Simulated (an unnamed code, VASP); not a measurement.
## Al2Ru in VASP and in the unnamed code

```
CELL_PARAMETERS angstrom
-1.56068 1.56068 4.21155
1.56068 -1.56068 4.21155
1.56068 1.56068 -4.21155
ATOMIC_POSITIONS crystal
Al 0.65908 0.65908 0.00000
Al 0.34092 0.34092 0.00000
Ru 0.00000 0.00000 0.00000
```

Alike in both runs: functional PBEsol; k mesh 18 × 18 × 18; occupations gaussian, width 0.1 eV; no spin polarisation.

The unnamed code relaxed the structure, and its values are those at the end. VASP's run is a single point on that final structure, the one shown.

|  | VASP | unnamed code |
| --- | --- | --- |
| version | VASP 6.6.1 | unnamed code |
| potentials or method | VASP PAW PBE potentials, release 64 (Al, Ru_pv) | scalar-relativistic, plane waves, PAW |
| plane-wave cutoff (eV) | 520 | 420 |
| valence electrons in the cell | 20 | 22 |

```csv
,VASP,unnamed code,unnamed code less VASP
gap on the k mesh at the Fermi level (eV),none,none,-
pressure (GPa),0.1,0.0,-0.08
```

VASP's potentials were made for PBE, not for PBEsol. A gap of «none» marks a metal or a gap that the smearing closes. With one functional, cell and mesh, what is left measures potentials, basis and numerics. VASP's potentials hold 20 valence electrons a cell and the unnamed code's 22, so a difference there can come from the potentials and not from the codes.

How long it took:

|  | VASP | unnamed code |
| --- | --- | --- |
| wall time | not given | 94 s |
| run on | 1 core | 1 thread |
| processor | Intel Xeon 8259CL | Intel Xeon Platinum 8259CL (Skylake/Cascade Lake) |
| launch command | `mpirun -np 1 vasp_std > vasp.out` | `dft run input.yaml --threads 1 --pin off --max-ram 2560MiB --backend cpu --events-out ev --progress --plain --runs-dir out` |

Each run was timed once on a host shared with other jobs, which can slow it. The unnamed code's time covers its whole relaxation, of 4 steps. The unnamed code was a development build. These times show the scale of the cost.
